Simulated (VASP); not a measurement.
Set up this calculation in VASP 6.6.1, as the native input.

```yaml
Task: single point
Functional: PBE
Potentials_or_basis: VASP PAW PBE potentials, release 64 (Ge_d, S)
Cutoff: 520 eV
k_mesh: 2 × 2 × 8
Occupations: gaussian, width 0.1 eV
Spin: no spin polarisation
Dipole_correction: no
Further_INCAR_settings: ALGO = Normal; EDIFF = 1e-07; NBANDS = 47
```

The structure of Ge5S lies in POSCAR:

```
Ge5S
1.0
    7.8865168163      0.0000000000      0.0000000000
    0.0000000000      7.8865168163      0.0000000000
    0.0000000000      0.0000000000      2.5455252236
Ge S
5 1
Direct
    0.8345865211      0.5000000000      0.0000000000
    0.1654134789      0.5000000000      0.0000000000
    0.5000000000      0.8345865211      0.0000000000
    0.5000000000      0.1654134789      0.0000000000
    0.5000000000      0.5000000000      0.0000000000
    0.0000000000      0.0000000000      0.5000000000
```

The cell was generated, and may not be a known phase.

One way to write it, as run:

INCAR

```
PREC = Accurate
ENCUT = 520
EDIFF = 1E-7
ISMEAR = 0
SIGMA = 0.1
LREAL = False
LASPH = True
NELM = 60
ALGO = Normal
ISIF = 2
LWAVE = False
LCHARG = False
GGA = PE
NBANDS = 47
```

KPOINTS

```
regular mesh
0
Gamma
  2 2 8
```

Potentials or basis: VASP PAW PBE potentials, release 64 (Ge_d, S).

Run with:

```console
$ cat potpaw_PBE.64/Ge_d/POTCAR potpaw_PBE.64/S/POTCAR > POTCAR
$ mpirun -np 1 vasp_std > vasp.out
```

It gave:

```yaml
Pressure: -0.1 GPa
Largest_force: 0.005 eV/Å
Band_gap_on_the_k_mesh: zero (bands 38 and 39 overlap by 1.64 eV)
```

Caveat: the k points lie up to 0.40 Å⁻¹ apart, too coarse for converged energies and pressures of a metal.

It took 92 s on 1 thread of Intel(R) Xeon(R) 6975P-C (Granite Rapids) (shared host), peak memory 0.28 GiB.
